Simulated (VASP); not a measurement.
Here is a VASP 6.6.1 calculation.

INCAR

```
SYSTEM = WSe2
ALGO     = Normal         ! electronic algorithm
DIPOL    = 0.5 0.5 0.376
EDIFF    = 1E-6           ! SCF threshold, eV
ENCUT    = 400            ! plane-wave cutoff, eV
GGA      = PS             ! functional
GGA_COMPAT= .False.      
IDIPOL   = 3            
ISIF     = 2              ! what is computed and relaxed
ISMEAR   = 0              ! smearing method
IVDW     = 13             ! dispersion correction
LASPH    = .True.         ! aspherical terms in the spheres
LCHARG   = .True.         ! write CHGCAR
LDIPOL   = .True.       
LELF     = .True.         ! ELF
LREAL    = .False.        ! projectors in reciprocal space
LVACPOTAV= .True.       
LVHAR    = .True.       
LWAVE    = .False.        ! write WAVECAR
NBANDS   = 20             ! bands
NELM     = 120            ! most SCF steps
NELMDL   = -8           
PREC     = Accurate       ! precision mode
SIGMA    = 0.04           ! smearing width, eV
```

The input KPOINTS:

```
k-points
0
Gamma
  12 12 1
  0 0 0
```

Contents of POSCAR:

```
WSe2
1.0
    3.1894747270      0.0000000000      0.0000000000
   -1.5947373635      2.7621661383      0.0000000000
    0.0000000000      0.0000000000     24.7600000000
Se W
2 1
Direct
    0.6666666667      0.3333333333      0.3073596278
    0.6666666667      0.3333333333      0.4448091302
    0.3333333333      0.6666666667      0.3760566592
```

Potentials or basis: VASP PAW PBE potentials, release 64 (Se, W_sv).

The run is started by

```bash
$ cat potpaw_PBE.64/Se/POTCAR potpaw_PBE.64/W_sv/POTCAR > POTCAR
$ mpirun -np 1 vasp_std > vasp.out
```

(1) Estimate the largest force.

(2) Estimate the dispersion energy per atom.

## Answers

(1) 0.079 eV/Å.

(2) -0.202 eV.

Caveat: the PAW data sets were made with another functional, which shifts forces and pressure a little.

The PBEsol+D4 single point behind this (3 atoms in its input) took 4 min of wall time on one MPI rank of Intel Xeon 8259CL. The host was shared with other jobs.
